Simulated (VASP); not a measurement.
# Si: single point with r2SCAN

The system is Si.

```
Si
1.0
    -3.65598    3.65598    3.32361
     3.65598   -3.65598    3.32361
     3.65598    3.65598   -3.32361
Si
8
Direct
  0.20140 0.20140 0.20140
  0.50000 0.00000 0.29860
  0.29860 0.50000 0.00000
  0.00000 0.29860 0.50000
  0.79860 0.79860 0.79860
  0.50000 0.00000 0.70140
  0.70140 0.50000 0.00000
  0.00000 0.70140 0.50000
```

This cell differs from its parent crystal: strain +0.1000 x Voigt [1, 1, 0, 0, 0, 0].

| Quantity | Value |
| --- | --- |
| Program | VASP 6.6.1 |
| Task | single point |
| Functional | r2SCAN |
| Potentials or basis | VASP PAW PBE potentials, release 64 (Si) |
| Cutoff | 520 eV |
| k mesh | 8 × 8 × 8 |
| Occupations | gaussian, width 0.15 eV |
| Spin | no spin polarisation |

| Quantity | Value |
| --- | --- |
| Pressure | -12.5 GPa |
| Largest force | 0.674 eV/Å |
| Band gap on the k mesh | zero (bands 16 and 17 overlap by 0.25 eV) |

Forces in eV/Å, atoms in the order of the input:
```
Si  -0.389 -0.331 -0.439
Si   0.389  0.331 -0.439
Si  -0.389  0.331  0.439
Si   0.389 -0.331  0.439
Si   0.389  0.331  0.439
Si  -0.389 -0.331  0.439
Si   0.389 -0.331 -0.439
Si  -0.389  0.331 -0.439
```

Stress tensor (GPa, compression positive):
```
-16.09   0.00   0.00
  0.00 -15.80   0.00
  0.00   0.00  -5.74
```

Levels at points of the mesh, in eV from the Fermi level:
| k point | band 12 | band 13 | band 14 | band 15 | band 16 | band 17 | band 18 | band 19 | band 20 | band 21 |
| --- | --- | --- | --- | --- | --- | --- | --- | --- | --- | --- |
| (0.00, 0.00, 0.00) | -3.37 | -3.27 | -1.75 | -1.67 | -0.26 | 1.06 | 1.11 | 2.87 | 3.08 | 3.35 |
| (0.50, 0.00, 0.00) | -2.45 | -1.89 | -1.89 | -1.54 | -1.54 | 0.82 | 0.82 | 1.76 | 1.76 | 2.16 |
| (0.50, 0.00, 0.50) | -2.61 | -1.76 | -1.76 | -1.19 | -1.19 | 0.26 | 0.26 | 1.89 | 1.89 | 2.38 |
| (0.50, 0.50, 0.00) | -2.42 | -2.05 | -2.05 | -1.01 | -1.01 | 0.46 | 0.46 | 1.83 | 1.83 | 2.54 |
| (0.50, 0.50, 0.50) | -2.34 | -2.28 | -0.80 | -0.35 | -0.07 | 0.31 | 1.64 | 2.01 | 2.49 | 2.65 |

Run time: 30 min on 1 thread of Intel(R) Xeon(R) Platinum 8259CL CPU @ 2.50GHz (Skylake/Cascade Lake) (shared host), peak memory 0.54 GiB.

Caveat: the cell differs from its parent crystal (strain +0.1000 x Voigt [1, 1, 0, 0, 0, 0]); the stress differs along the axes, from -16 to -6 GPa; semilocal functionals underestimate gaps, and a narrow one can read as zero; the PAW data sets were made with another functional, which shifts forces and pressure a little.
